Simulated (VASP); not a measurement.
# Ni (C2/c) in VASP: notebook, part 3 of 3

VASP 6.6.1.

## Step 5: Single point, PBE

This run uses another cell than the first one, of 11.01 Å³/atom.

The input, INCAR:

```
PREC = Accurate
ENCUT = 520
EDIFF = 1E-6
ISMEAR = -1
SIGMA = 0.1
LREAL = False
LASPH = True
NELM = 60
ALGO = Normal
ISIF = 2
LWAVE = False
LCHARG = True
GGA = PE
LELF = True
LVHAR = True
NBANDS = 17
```

The input, KPOINTS:

```
regular mesh
0
Gamma
  25 25 24
```

The input, POSCAR:

```
Ni
1.0
   -2.9467681740      2.9471191272      1.2170874305
    2.9471191272     -2.9467681740      1.2170874305
    1.5342682205      1.5342682205     -1.2164446592
Ni
2
Direct
    0.0000238181      0.9999761819      0.0000000000
    0.7499761819      0.2500238181      0.5000000000
```

Potentials or basis: VASP PAW PBE potentials, release 64 (Ni).

On the command line:

```
> cat potpaw_PBE.64/Ni/POTCAR > POTCAR
> mpirun -np 1 vasp_std > vasp.out
```

OUTCAR:

```text
PREC = Accurate
   ENCUT = 520
   EDIFF = 1E-6
   ISMEAR = -1
   LREAL = False
   LASPH = True
   NELM = 60
   ISIF = 2
   GGA = PE

 ion  position               nearest neighbor table
   1  0.000  1.000  0.000-   2 2.43   2 2.43   2 2.43   2 2.43   2 2.97   2 2.97   2 2.98   2 2.98

   2  0.750  0.250  0.500-   1 2.43   1 2.43   1 2.43   1 2.43   1 2.97   1 2.97   1 2.98   1 2.98

  LATTYP: Found a base centered monoclinic cell.
 ALAT       =     2.4341749116
 B/A-ratio  =     3.4242466787
 C/A-ratio  =     1.0219100889
 COS(beta)  =    -0.4888435610

  Lattice vectors:

 A1 = (  -2.9467681740,   2.9471191272,   1.2170874305)
 A2 = (   2.9471191272,  -2.9467681740,   1.2170874305)
 A3 = (   1.5342682205,   1.5342682205,  -1.2164446592)

Analysis of symmetry for initial positions (statically):
=====================================================================
 Subroutine PRICEL returns:
 Original cell was already a primitive cell.

 Routine SETGRP: Setting up the symmetry group for a
 base centered monoclinic supercell.

 Subroutine GETGRP returns: Found  4 space group operations
 (whereof  2 operations were pure point group operations)
 out of a pool of  4 trial point group operations.

The static configuration has the point symmetry C_2 .
 The point group associated with its full space group is C_2h.

Analysis of symmetry for dynamics (positions and initial velocities):
=====================================================================
 Subroutine PRICEL returns:
 Original cell was already a primitive cell.

 Routine SETGRP: Setting up the symmetry group for a
 base centered monoclinic supercell.

 Subroutine GETGRP returns: Found  4 space group operations
 (whereof  2 operations were pure point group operations)
 out of a pool of  4 trial point group operations.

The dynamic configuration has the point symmetry C_2 .
 The point group associated with its full space group is C_2h.

 Subroutine INISYM returns: Found  4 space group operations
[... 109 lines left out ...]
   NUPDOWN=      -1.0000    fix difference up-down
   EMIN   =  10.00;   EMAX   =-10.00  energy-range for DOS
   EFERMI =   0.00;   METHOD = LEGACY
   ISMEAR =    -1;   SIGMA  =   0.10  broadening in eV -4-tet -1-fermi 0-gaus
   EFERMI_NEDOS =   21; number of points for ismear=-14 and -15
   IALGO  =     38    algorithm
   IMIX   =      4    mixing-type and parameters
     AMIX     =   0.40;   BMIX     =  1.00
     AMIX_MAG =   1.60;   BMIX_MAG =  1.00
  volume/ion in A,a.u.               =      11.01        74.28
  Fermi-wavevector in a.u.,A,eV,Ry     =   1.585562  2.996278 34.205154  2.514008
  Thomas-Fermi vector in A             =   2.685008
   LORBIT       =      0    0 simple, 1 ext, 2 COOP (PROOUT), +10 PAW based schemes
   GGA     = PE    functional components
[... 5 lines left out ...]
 non-spin polarized calculation
  energy-cutoff  :      520.00
  volume of cell :       22.01
 maximum number of plane-waves:       607
   NGX = 15   NGY = 15   NGZ =  9

 number of electron      20.0000007 magnetization

 Free energy of the ion-electron system (eV)
  ---------------------------------------------------
  ext. energy  EPLUGINS =         0.00000000
  ---------------------------------------------------
  free energy    TOTEN  =       -10.77988361 eV

  energy without entropy =      -10.60890110  energy(sigma->0) =      -10.69439235

 E-fermi :   9.0590     XC(G=0): -13.1770

 val. band max:        9.0590081744   @ k =  -0.2400   0.2000   0.4583
 cond. band min:       9.0592258346   @ k =  -0.1600   0.1600   0.0000
 fundamental gap:      0.0002176602
 Fermi energy:         9.0590218078

 k-point     1 :       0.0000    0.0000    0.0000
  band No.  band energies     occupation
      1       0.2769      2.00000
      2       4.6744      2.00000
      3       6.8059      2.00000
      4       7.1174      2.00000
      5       7.5142      2.00000
      6       7.5311      2.00000
[... 457 lines left out ...]
      4       6.5953      2.00000
      5       7.5297      2.00000
      6       7.7029      2.00000
[... 9 lines left out ...]
     16      25.3436      0.00000
     17      27.4670      0.00000

 [... further k-points ...]

------------------------ aborting loop because EDIFF is reached ----------------------------------------

  FORCE on cell =-STRESS in cart. coord.  units (eV):
  Direction    XX          YY          ZZ          XY          YZ          ZX
  --------------------------------------------------------------------------------------
  -------------------------------------------------------------------------------------
  Total       -0.0041781     -0.0041781      0.0056487      0.0129590     -0.0034804     -0.0034805
  in kB       -0.3040783     -0.3040783      0.4111042      0.9431395     -0.2533026     -0.2533039
  external PRESSURE =      -0.0656841 kB  Pullay stress =       0.0000000 kB

 VOLUME and BASIS-vectors are now :
 -----------------------------------------------------------------------------
  energy-cutoff  :      520.00
  volume of cell :       22.01
      direct lattice vectors                 reciprocal lattice vectors
    -2.946768174  2.947119127  1.217087430     0.078005806  0.247673116  0.410769874
     2.947119127 -2.946768174  1.217087430     0.247673116  0.078005806  0.410769874
     1.534268221  1.534268221 -1.216444659     0.325851011  0.325851011 -0.000093961

 POSITION                                       TOTAL-FORCE (eV/Angst)
 -----------------------------------------------------------------------------------
      2.94698     -2.94663      1.21709         0.001568     -0.001568     -0.000000
     -0.70602      2.24064      0.60887        -0.001568      0.001568      0.000000
 -----------------------------------------------------------------------------------
    total drift:                                0.000000      0.000000     -0.000000

  FREE ENERGIE OF THE ION-ELECTRON SYSTEM (eV)
  ---------------------------------------------------
  free  energy   TOTEN  =       -10.7798836106 eV

  energy  without entropy=      -10.6089010959  energy(sigma->0) =      -10.69439235
```

stdout:

```text
POSCAR found type information on POSCAR Ni
 POSCAR found :  1 types and       2 ions
 scaLAPACK will be used
 LDA part: xc-table for (Slater+PW92), standard interpolation
 POSCAR, INCAR and KPOINTS ok, starting setup
 FFT: planning ... GRIDC
 FFT: planning ... GRID_SOFT
 FFT: planning ... GRID
 WAVECAR not read
 entering main loop
```

Wall time 42 min (1 thread of Oxide Virtual Turin-like, shared host); peak memory 1.2 GiB.

What came out:

- Free energy: -10.7799 eV
- Pressure: 0.0 GPa
- Band gap on the k mesh: zero (bands 10 and 11 overlap by 0.74 eV)

Forces in eV/Å, atoms in the order of the input:
```
Ni   0.002 -0.002  0.000
Ni  -0.002  0.002  0.000
```

Stress tensor (GPa, compression positive):
```
-0.03  0.09 -0.03
 0.09 -0.03 -0.03
-0.03 -0.03  0.04
```

Caveat: the run has no spin polarisation. Spin polarisation is off, so any magnetic state and its effect on volume and gap are missing.

## Step 6: The runs side by side

| cell | k mesh | gap on the mesh (eV) | pressure (GPa) |
| --- | --- | --- | --- |
| a = 4.509, b = 4.509, c = 2.583 Å, angles 97.9, 97.9, 147.4°, 2 atoms | 17 × 17 × 16 | none | -16.4 |
| a = 4.283, b = 4.283, c = 2.454 Å, angles 97.9, 97.9, 147.4°, 2 atoms | 17 × 17 × 16 | none | 8.6 |
| a = 4.342, b = 4.342, c = 2.488 Å, angles 97.9, 97.9, 147.4°, 2 atoms | 17 × 17 × 16 | none | 0.0 |
| a = 4.342, b = 4.342, c = 2.488 Å, angles 97.9, 97.9, 147.4°, 2 atoms | 25 × 25 × 24 | none | 0.0 |

Alike in all rows: task single point; level PBE; potentials or basis VASP PAW PBE potentials, release 64 (Ni); no spin polarisation; cutoff (eV) 520; smearing fermi-dirac 0.1 eV.

Caveats: the run has no spin polarisation; the cell stands under tension (at least some runs); the cell stands under pressure (at least some runs).

Total energies depend on the potentials used, so only differences within one code and one set of settings carry meaning.
